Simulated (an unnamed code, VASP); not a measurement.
# One calculation of Li, two programs

The input INCAR:

```
SYSTEM = Li
PREC = Accurate ; ENCUT = 600
EDIFF = 1E-6 ; ISMEAR = -1
SIGMA = 0.15 ; LREAL = .False.
LASPH = .True. ; NELM = 100
ALGO = Normal ; ISIF = 3
LWAVE = .False. ; LCHARG = .False.
GGA = B5 ; ALDAX = 1.0
AGGAX = 1.0 ; AGGAC = 1.0
ALDAC = 0.0 ; IVDW = 12
VDW_S6 = 1.0 ; VDW_S8 = 2.6996
VDW_A1 = 0.4298 ; VDW_A2 = 4.2359
IBRION = 2 ; NSW = 80
EDIFFG = -0.01
```

Contents of KPOINTS:

```
Automatic mesh
0
Gamma
  5 5 5
  0 0 0
```

POSCAR

```
Li
1.0
    4.4544400000      0.0000000000      0.0000000000
    0.0000000000      4.4544400000      0.0000000000
    0.0000000000      0.0000000000      4.4544400000
Li
4
Direct
    0.8745680000      0.1254320000      0.6254320000
    0.3745680000      0.3745680000      0.3745680000
    0.1254320000      0.6254320000      0.8745680000
    0.6254320000      0.8745680000      0.1254320000
```

Input for the unnamed code:

```yaml
crystal:
  lattice:
    - [4.45444, 0.0, 0.0]
    - [0.0, 4.45444, 0.0]
    - [0.0, 0.0, 4.45444]
  atoms:
    - { symbol: Li, position: [0.874568, 0.125432, 0.6254320000000001] }
    - { symbol: Li, position: [0.374568, 0.374568, 0.374568] }
    - { symbol: Li, position: [0.125432, 0.6254320000000001, 0.874568] }
    - { symbol: Li, position: [0.6254320000000001, 0.874568, 0.125432] }
basis:
  ecutwfc: 450.0
kpoints:
  mp_grid:
    grid: [5, 5, 5]
hamiltonian:
  xc: blyp
  dispersion: d3bj
scf:
  occupations:
    method: fermi_dirac
    width: 0.15
relax:
  f_tol: 0.01
  cell: {}
```

Alike in both runs: task relaxation of cell and atoms; functional BLYP; dispersion D3(BJ); k mesh 5 × 5 × 5; occupations fermi-dirac, width 0.15 eV; no spin polarisation.

|  | VASP | unnamed code |
| --- | --- | --- |
| version | VASP 6.6.1 | unnamed code |
| potentials or method | VASP PAW PBE potentials, release 64 (Li_sv), cutoff 600 eV | plane waves, PAW |
| valence electrons in the cell | 12 | 12 |

The unnamed code gave:

* relaxed volume (Å³/atom): 15.60
* relaxed cell length with the largest relative difference (Å): 3.967

**Question.** What did VASP give for the same quantities?

**Answer.** Relaxed volume (Å³/atom): 15.98; relaxed cell length with the largest relative difference (Å): 3.998.

VASP's potentials were made for PBE, not for BLYP.

Noted on VASP's run: the cutoff is short for stress, so the pressure is rough; the volume moved by over 15 %.
